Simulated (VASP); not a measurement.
Input of a VASP 6.6.1 run:

The input INCAR:

```
SYSTEM = Ga2O3
  ALGO = Normal
  EDIFF = 1E-6
  ENCUT = 600
  GGA = PE
  GGA_COMPAT = .False.
  ISIF = 2
  ISMEAR = 0
  LASPH = .True.
  LCHARG = .True.
  LELF = .True.
  LREAL = .False.
  LVHAR = .True.
  LWAVE = .False.
  NBANDS = 55
  NELM = 120
  PREC = Accurate
  SIGMA = 0.05
```

Contents of KPOINTS:

```
k-points
0
Gamma
  6 6 6
  0 0 0
```

File POSCAR:

```
Ga2O3
1.0
    2.5287245560      1.4599598031      4.5410352138
   -2.5287245560      1.4599598031      4.5410352138
    0.0000000000     -2.9199196063      4.5410352138
Ga O
4 6
Direct
    0.3430229312      0.3430229312      0.3430229312
    0.1312854234      0.1312854234      0.1312854234
    0.6569770688      0.6569770688      0.6569770688
    0.8687145766      0.8687145766      0.8687145766
    0.5498179388      0.9434712724      0.2569234686
    0.2569234686      0.5498179388      0.9434712724
    0.9434712724      0.2569234686      0.5498179388
    0.4501820612      0.0565287276      0.7430765314
    0.7430765314      0.4501820612      0.0565287276
    0.0565287276      0.7430765314      0.4501820612
```

Potentials or basis: VASP PAW PBE potentials, release 64 (Ga_d, O).

Launch:

```console
$ cat potpaw_PBE.64/Ga_d/POTCAR potpaw_PBE.64/O/POTCAR > POTCAR
$ mpirun -np 1 vasp_std > vasp.out
```

(1) Estimate the band gap on the k mesh.

(2) What does it give for the largest force?

(3) What does it give for the pressure?

## Answers

(1) 2.36 eV (least direct gap 2.58 eV).

(2) 1.163 eV/Å.

(3) 2.7 GPa.

Caveat: the cell differs from its parent crystal (atoms displaced along a vibrational mode); forces of over 1 eV/Å act on the atoms, so gaps and moduli don't describe the material at rest.

Timing: the PBE single point behind this (10 atoms in its input) took 8.6 min of wall time on one MPI rank of virtual AMD Turin. The host was shared, so the time is rough.
